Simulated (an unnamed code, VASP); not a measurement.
## NbC in VASP and in the unnamed code

The input INCAR:

```
PREC = Accurate
ENCUT = 600
EDIFF = 1E-6
ISMEAR = -1
SIGMA = 0.01
LREAL = False
LASPH = True
NELM = 120
ALGO = Normal
ISIF = 2
LWAVE = False
LCHARG = True
GGA = B5
ALDAX = 1.0
AGGAX = 1.0
AGGAC = 1.0
ALDAC = 0.0
IVDW = 12
VDW_S6 = 1.0
VDW_S8 = 2.6996
VDW_A1 = 0.4298
VDW_A2 = 4.2359
LELF = True
LVHAR = True
NBANDS = 16
GGA_COMPAT = False
```

The input KPOINTS:

```
Automatic mesh
0
Gamma
  10 10 10
```

Contents of POSCAR:

```
NbC
1.0
    0.0000000000      2.2345500000      2.2345500000
    2.2345500000      0.0000000000      2.2345500000
    2.2345500000      2.2345500000      0.0000000000
Nb C
1 1
Direct
    0.0000000000      0.0000000000      0.0000000000
    0.5000000000      0.5000000000      0.5000000000
```

File input.yaml:

```yaml
crystal:
  lattice:
    - [0.0, 2.23455, 2.23455]
    - [2.23455, 0.0, 2.23455]
    - [2.23455, 2.23455, 0.0]
  atoms:
    - { symbol: Nb, position: [0.0, 0.0, 0.0] }
    - { symbol: C, position: [0.5, 0.5, 0.5] }
hamiltonian:
  xc: blyp
  pseudopotentials: { kind: paw, accuracy: standard }
  dispersion: d3bj
kpoints:
  mp_grid: { grid: [10, 10, 10] }
scf:
  occupations: { method: fermi_dirac, width: 0.01 }
output:
  forces: true
  stress: true
  eigenvalues: true
  write_density: true
  write_potential: true
  elf: true
  volumetric_format: npy
```

Alike in both runs: functional BLYP; dispersion D3(BJ); k mesh 10 × 10 × 10; occupations fermi-dirac, width 0.01 eV; no spin polarisation.

```csv
,VASP,unnamed code
version,VASP 6.6.1,unnamed code
potentials or method,"VASP PAW PBE potentials, release 64 (Nb_sv, C)",SSSP efficiency PAW
plane-wave cutoff (eV),600,612
valence electrons in the cell,17,17
task,single point,electron localisation function
```

```csv
,VASP,unnamed code,unnamed code less VASP
gap on the k mesh at the Fermi level (eV),none,none,-
pressure (GPa),-2.9,-2.4,+0.52
```

VASP's potentials were made for PBE, not for BLYP. A gap of «none» marks a metal or a gap that the smearing closes.

Cost of the runs:

- unnamed code: 1.2 s of wall time on 2 threads of an Arm Neoverse V2, started by `dft run input.yaml --threads 2 --pin off --max-ram 5120MiB --backend cpu --events-out ev --progress --plain --runs-dir out`.

Each run was timed once on a host shared with other jobs, which can slow it. A time includes anything else that the run computed. The unnamed code was a development build. These times show the scale of the cost.
